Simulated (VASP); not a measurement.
# Co3Si (Im-3m) in VASP: single point with PBE

Aim: the single point of Co3Si with PBE.

Everything below comes from runs of VASP 6.6.1. Logs are shortened: lines on timing, memory, paths and dates and some standing lists are left out, and cuts for length are marked.

## 1. The cell of the first run

Symmetry: Im-3m, No. 229, cubic system. Conventional cell: a = 4.650 Å, b = 4.650 Å, c = 4.650 Å, α = 90.00°, β = 90.00°, γ = 90.00°. Co (site symmetry 4/mmm) has 4 Co at 2.32 Å and 2 Si at 2.32 Å within 3.1 Å. Within 3.1 Å of Si (site symmetry m-3m) lie 6 Co at 2.32 Å.

## 2. Single point, PBE, collinear spin, ferromagnetic start

Contents of INCAR:

```
PREC = Accurate
ENCUT = 520
EDIFF = 1E-6
ISMEAR = 0
SIGMA = 0.1
LREAL = F
LASPH = T
NELM = 150
ALGO = Normal
ISIF = 2
LWAVE = F
LCHARG = F
ISPIN = 2
MAGMOM = 3 3 3 0
LORBIT = 11
LMAXMIX = 4
GGA = PE
NBANDS = 28
```

Contents of KPOINTS:

```
Automatic mesh
0
Gamma
  6 6 6
```

Contents of POSCAR:

```
Co3Si
1.0
   -2.3248566100      2.3248566100      2.3248566100
    2.3248566100     -2.3248566100      2.3248566100
    2.3248566100      2.3248566100     -2.3248566100
Co Si
3 1
Direct
    0.0000000000      0.5000000000      0.5000000000
    0.5000000000      0.0000000000      0.5000000000
    0.5000000000      0.5000000000      0.0000000000
    0.0000000000      0.0000000000      0.0000000000
```

Potentials or basis: VASP PAW PBE potentials, release 64 (Co, Si).

Command:

```sh
$ cat potpaw_PBE.64/Co/POTCAR potpaw_PBE.64/Si/POTCAR > POTCAR
$ mpirun -np 1 vasp_std > vasp.out
```

OUTCAR:

```text
PREC = Accurate
   ENCUT = 520
   EDIFF = 1E-6
   ISMEAR = 0
   LREAL = F
   LASPH = T
   NELM = 150
   ISIF = 2
   ISPIN = 2
   LORBIT = 11
   GGA = PE

 ion  position               nearest neighbor table
   1  0.000  0.500  0.500-   2 2.32   3 2.32   4 2.32   4 2.32   3 2.32   2 2.32
   2  0.500  0.000  0.500-   1 2.32   3 2.32   4 2.32   3 2.32   4 2.32   1 2.32
   3  0.500  0.500  0.000-   1 2.32   2 2.32   4 2.32   2 2.32   1 2.32   4 2.32
   4  0.000  0.000  0.000-   1 2.32   2 2.32   3 2.32   1 2.32   2 2.32   3 2.32

  LATTYP: Found a body centered cubic cell.
 ALAT       =     4.6497132200

  Lattice vectors:

 A1 = (  -2.3248566100,   2.3248566100,   2.3248566100)
 A2 = (   2.3248566100,  -2.3248566100,   2.3248566100)
 A3 = (   2.3248566100,   2.3248566100,  -2.3248566100)

Analysis of symmetry for initial positions (statically):
=====================================================================
 Subroutine PRICEL returns:
 Original cell was already a primitive cell.

 Routine SETGRP: Setting up the symmetry group for a
 body centered cubic supercell.

 Subroutine GETGRP returns: Found 48 space group operations
 (whereof 48 operations were pure point group operations)
 out of a pool of 48 trial point group operations.

The static configuration has the point symmetry O_h .

Analysis of symmetry for dynamics (positions and initial velocities):
=====================================================================
 Subroutine PRICEL returns:
 Original cell was already a primitive cell.

 Routine SETGRP: Setting up the symmetry group for a
 body centered cubic supercell.

 Subroutine GETGRP returns: Found 48 space group operations
 (whereof 48 operations were pure point group operations)
 out of a pool of 48 trial point group operations.

The dynamic configuration has the point symmetry O_h .

Analysis of structural, dynamic, and magnetic symmetry:
=====================================================================
 Subroutine PRICEL returns:
 Original cell was already a primitive cell.

 Routine SETGRP: Setting up the symmetry group for a
 body centered cubic supercell.

 Subroutine GETGRP returns: Found 48 space group operations
 (whereof 48 operations were pure point group operations)
 out of a pool of 48 trial point group operations.

The overall configuration has the point symmetry O_h .

 Subroutine INISYM returns: Found 48 space group operations
 (whereof 48 operations are pure point group operations),
 and found     1 'primitive' translations
[... 117 lines left out ...]
   AEXX    =    0.0000 exact exchange contribution
   IVDW    =     0    specifies the selected vdW correction
   LEPSILON=     F    determine dielectric tensor
   LRPA    =     F    only Hartree local field effects (RPA)
 spin polarized calculation
 Gauss-broadening in eV      SIGMA  =   0.10
  energy-cutoff  :      520.00
  volume of cell :       50.26
 maximum number of plane-waves:      1409
 NGX is ok and might be reduce to    30
   NGX = 15   NGY = 15   NGZ = 15

 number of electron      31.0000014 magnetization       4.3025019

 Free energy of the ion-electron system (eV)
  ---------------------------------------------------
  ext. energy  EPLUGINS =         0.00000000
  ---------------------------------------------------
  free energy    TOTEN  =       -24.66747460 eV

  energy without entropy =      -24.63986997  energy(sigma->0) =      -24.65367229

 E-fermi :   9.1999     XC(G=0): -12.2724

 val. band max:        9.1943213645   @ k =  -0.3333   0.3333   0.1667
 cond. band min:       9.2012842885   @ k =   0.3333   0.3333   0.0000
 fundamental gap:      0.0069629240
 Fermi energy:         9.1998594949

 spin component 1

 k-point     1 :       0.0000    0.0000    0.0000
  band No.  band energies     occupation
      1      -1.5917      1.00000
      2       4.6907      1.00000
      3       4.6907      1.00000
      4       4.6907      1.00000
      5       5.3461      1.00000
      6       5.4306      1.00000
[... 469 lines left out ...]
     26      21.5897      0.00000
     27      21.5897      0.00000
 Fermi energy:         9.1998594949

 spin component 2

 k-point     1 :       0.0000    0.0000    0.0000
  band No.  band energies     occupation
      1      -1.5254      1.00000
      2       5.8676      1.00000
      3       5.8676      1.00000
      4       5.8676      1.00000
      5       6.0441      1.00000
      6       6.3466      1.00000
[... 469 lines left out ...]
     26      21.8869      0.00000
     27      21.8869      0.00000
 [bands above 27 left out]

------------------------ aborting loop because EDIFF is reached ----------------------------------------

  FORCE on cell =-STRESS in cart. coord.  units (eV):
  Direction    XX          YY          ZZ          XY          YZ          ZX
  --------------------------------------------------------------------------------------
  -------------------------------------------------------------------------------------
  Total        0.8188382      0.8188382      0.8188382      0.0000000      0.0000000     -0.0000000
  in kB       26.1011813     26.1011813     26.1011813      0.0000000      0.0000000     -0.0000000
  external PRESSURE =      26.1011813 kB  Pullay stress =       0.0000000 kB

 VOLUME and BASIS-vectors are now :
 -----------------------------------------------------------------------------
  energy-cutoff  :      520.00
  volume of cell :       50.26
      direct lattice vectors                 reciprocal lattice vectors
    -2.324856610  2.324856610  2.324856610     0.000000000  0.215067027  0.215067027
     2.324856610 -2.324856610  2.324856610     0.215067027  0.000000000  0.215067027
     2.324856610  2.324856610 -2.324856610     0.215067027  0.215067027  0.000000000

 POSITION                                       TOTAL-FORCE (eV/Angst)
 -----------------------------------------------------------------------------------
      2.32486      0.00000      0.00000        -0.000000      0.000000      0.000000
      0.00000      2.32486      0.00000         0.000000     -0.000000      0.000000
      0.00000      0.00000      2.32486         0.000000      0.000000     -0.000000
      0.00000      0.00000      0.00000         0.000000      0.000000     -0.000000
 -----------------------------------------------------------------------------------
    total drift:                                0.000000     -0.000000      0.000000

  FREE ENERGIE OF THE ION-ELECTRON SYSTEM (eV)
  ---------------------------------------------------
  free  energy   TOTEN  =       -24.6674746002 eV

  energy  without entropy=      -24.6398699730  energy(sigma->0) =      -24.65367229

 total charge

# of ion       s       p       d       tot
------------------------------------------
    1        0.495   0.437   7.369   8.300
    2        0.495   0.437   7.369   8.300
    3        0.495   0.437   7.369   8.300
    4        0.786   0.850   0.000   1.636
--------------------------------------------------
tot          2.271   2.160  22.106  26.537

 magnetization (x)

# of ion       s       p       d       tot
------------------------------------------
    1        0.006   0.009   1.421   1.436
    2        0.006   0.009   1.421   1.436
    3        0.006   0.009   1.421   1.436
    4        0.005  -0.002   0.000   0.003
--------------------------------------------------
tot          0.024   0.026   4.262   4.312
```

OSZICAR:

```text
N       E                     dE             d eps       ncg     rms          rms(c)
DAV:   1     0.191860686949E+03    0.19186E+03   -0.13628E+04  1800   0.135E+03
DAV:   2    -0.158556364053E+02   -0.20772E+03   -0.19397E+03  1804   0.276E+02
DAV:   3    -0.272612608257E+02   -0.11406E+02   -0.10819E+02  1980   0.815E+01
DAV:   4    -0.274844618959E+02   -0.22320E+00   -0.22269E+00  2040   0.106E+01
DAV:   5    -0.274937047198E+02   -0.92428E-02   -0.92420E-02  2352   0.188E+00    0.199E+01
DAV:   6    -0.292946461646E+02   -0.18009E+01   -0.35555E+01  2140   0.915E+01    0.197E+01
DAV:   7    -0.246793918677E+02    0.46153E+01   -0.11676E+01  2168   0.529E+01    0.423E+00
DAV:   8    -0.246929201835E+02   -0.13528E-01   -0.40552E-01  1976   0.404E+00    0.214E+00
DAV:   9    -0.246706160831E+02    0.22304E-01   -0.26046E-02  2544   0.185E+00    0.107E+00
DAV:  10    -0.246681503363E+02    0.24657E-02   -0.88471E-03  2576   0.914E-01    0.297E-01
DAV:  11    -0.246676273572E+02    0.52298E-03   -0.91050E-04  2316   0.417E-01    0.182E-01
DAV:  12    -0.246675195704E+02    0.10779E-03   -0.67189E-04  2664   0.297E-01    0.994E-02
DAV:  13    -0.246674865902E+02    0.32980E-04   -0.61463E-05  2336   0.102E-01    0.388E-02
DAV:  14    -0.246674769826E+02    0.96076E-05   -0.18239E-05  2580   0.731E-02    0.235E-02
DAV:  15    -0.246674747975E+02    0.21851E-05   -0.39256E-06  1540   0.193E-02    0.669E-03
DAV:  16    -0.246674746002E+02    0.19733E-06   -0.53482E-07   980   0.870E-03
   1 F= -.24667475E+02 E0= -.24653672E+02  d E =-.276046E-01  mag=     4.3025
```

stdout:

```text
POSCAR found type information on POSCAR CoSi
 POSCAR found :  2 types and       4 ions
 scaLAPACK will be used
 LDA part: xc-table for (Slater+PW92), standard interpolation
 POSCAR, INCAR and KPOINTS ok, starting setup
 FFT: planning ... GRIDC
 FFT: planning ... GRID_SOFT
 FFT: planning ... GRID
 WAVECAR not read
 entering main loop
```

Run time: 49 s. Hardware: 1 thread of Intel Xeon 6975P-C, shared host; peak memory 0.2 GiB.

What came out:

| Property | Result |
| --- | --- |
| Free energy | -24.6675 eV |
| Pressure | 2.6 GPa |
| Net moment | 4.30 μB per cell |
| Site moments | Co +1.44; Si +0.00 μB |
| Valence electrons inside the program's atomic spheres | Co 8.30; Si 1.64 |

Levels at points of the mesh, in eV from the Fermi level:
Spin up:
| k point | band 15 | band 16 | band 17 | band 18 | band 19 | band 20 | band 21 | band 22 |
| --- | --- | --- | --- | --- | --- | --- | --- | --- |
| (0.00, 0.00, 0.00) | -1.14 | 0.24 | 0.24 | 0.24 | 0.40 | 4.78 | 4.78 | 4.78 |
| (0.50, 0.00, 0.00) | -1.39 | -1.26 | -1.23 | 1.00 | 1.01 | 2.92 | 3.19 | 7.43 |
| (0.50, 0.50, 0.50) | -1.71 | -1.14 | -1.14 | -1.14 | 1.27 | 2.35 | 2.35 | 8.30 |
Spin down:
| k point | band 9 | band 10 | band 11 | band 12 | band 13 | band 14 | band 15 | band 16 | band 17 | band 18 |
| --- | --- | --- | --- | --- | --- | --- | --- | --- | --- | --- |
| (0.00, 0.00, 0.00) | -0.65 | 0.04 | 0.04 | 0.04 | 0.26 | 0.26 | 0.26 | 0.83 | 0.83 | 0.83 |
| (0.50, 0.00, 0.00) | -1.41 | -1.33 | -1.23 | -0.70 | -0.51 | -0.22 | 0.08 | 0.50 | 0.65 | 1.45 |
| (0.50, 0.50, 0.50) | -2.13 | -2.13 | -0.85 | -0.85 | -0.23 | -0.23 | -0.23 | 0.79 | 0.79 | 0.79 |
